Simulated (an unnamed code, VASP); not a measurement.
**Two plane-wave programs on NaI**

The input INCAR:

```
PREC = Accurate
ENCUT = 520
EDIFF = 1E-6
ISMEAR = -1
SIGMA = 0.02
LREAL = False
LASPH = True
NELM = 80
ALGO = Normal
ISIF = 2
LWAVE = False
LCHARG = False
GGA = PE
NBANDS = 22
```

Contents of KPOINTS:

```
Automatic mesh
0
Gamma
  6 6 4
```

Contents of POSCAR:

```
NaI
1.0
    5.2810789418      0.0000000000      0.0000000000
   -2.6405394709      4.5735485230      0.0000000000
    0.0000000000      0.0000000000      6.2976707491
Na I
2 2
Direct
    0.3333333333      0.6666666667     -0.0625515885
    0.6666666667      0.3333333333      0.4374484115
    0.3333333333      0.6666666667      0.4375515885
    0.6666666667      0.3333333333      0.9375515885
```

Input for the unnamed code:

```yaml
crystal:
  lattice:
    - [5.2810789418, 0.0, 0.0]
    - [-2.6405394709, 4.573548523, 0.0]
    - [0.0, 0.0, 6.2976707491]
  atoms:
    - { symbol: Na, position: [0.3333333333, 0.6666666667, -0.0625515885] }
    - { symbol: Na, position: [0.6666666667, 0.3333333333, 0.4374484115] }
    - { symbol: I, position: [0.3333333333, 0.6666666667, 0.4375515885] }
    - { symbol: I, position: [0.6666666667, 0.3333333333, 0.9375515885] }
kpoints:
  mp_grid: { grid: [6, 6, 4] }
  band_path:
    path:
      - [0.0, 0.0, 0.0]
      - [0.5, 0.0, 0.0]
      - [0.3333333333, 0.3333333333, 0.0]
      - [0.0, 0.0, 0.5]
      - [0.5, 0.0, 0.5]
      - [0.3333333333, 0.3333333333, 0.5]
    npoints: 1
hamiltonian:
  xc: pbe
scf:
  occupations: { method: fermi_dirac, width: 0.02 }
  n_extra_bands: 5
output:
  forces: true
  stress: true
  eigenvalues: true
```

Change from the starting cell: hydrostatic strain -2.5%.

Alike in both runs: task single point; functional PBE; k mesh 6 × 6 × 4; occupations fermi-dirac, width 0.02 eV; no spin polarisation.

|  | VASP | unnamed code |
| --- | --- | --- |
| version | VASP 6.6.1 | unnamed code |
| potentials or method | VASP PAW PBE potentials, release 64 (Na_pv, I) | plane waves, PAW |
| plane-wave cutoff (eV) | 520 | 420 |
| valence electrons in the cell | 28 | 52 |

|  | VASP | unnamed code | unnamed code less VASP |
| --- | --- | --- | --- |
| gap on the k mesh at the Fermi level (eV) | 3.68 | 3.68 | +0.004 |
| pressure (GPa) | 1.6 | 1.6 | -0.02 |
| traceless stress, the component that is largest in VASP (GPa) | 0.12 | 0.13 | +0.002 |

VASP's potentials hold 28 valence electrons a cell and the unnamed code's 52, so a difference there can come from the potentials and not from the codes.

Spin-orbit coupling is off throughout.

Run times:

|  | unnamed code | VASP |
| --- | --- | --- |
| wall time | 5 s | not given |
| run on | 4 threads | 1 core |
| processor | AMD EPYC (Zen 3) | Intel Xeon 8259CL |
| launch command | `dft run input.yaml --threads 4 --pin off --max-ram 4608MiB --backend cpu --events-out ev --progress --plain --runs-dir out` | `mpirun -np 1 vasp_std > vasp.out` |

Each time is that of a single run on a shared host, so it is rough. A time includes anything else that the run computed. The unnamed code was a development build. These times show the scale of the cost.
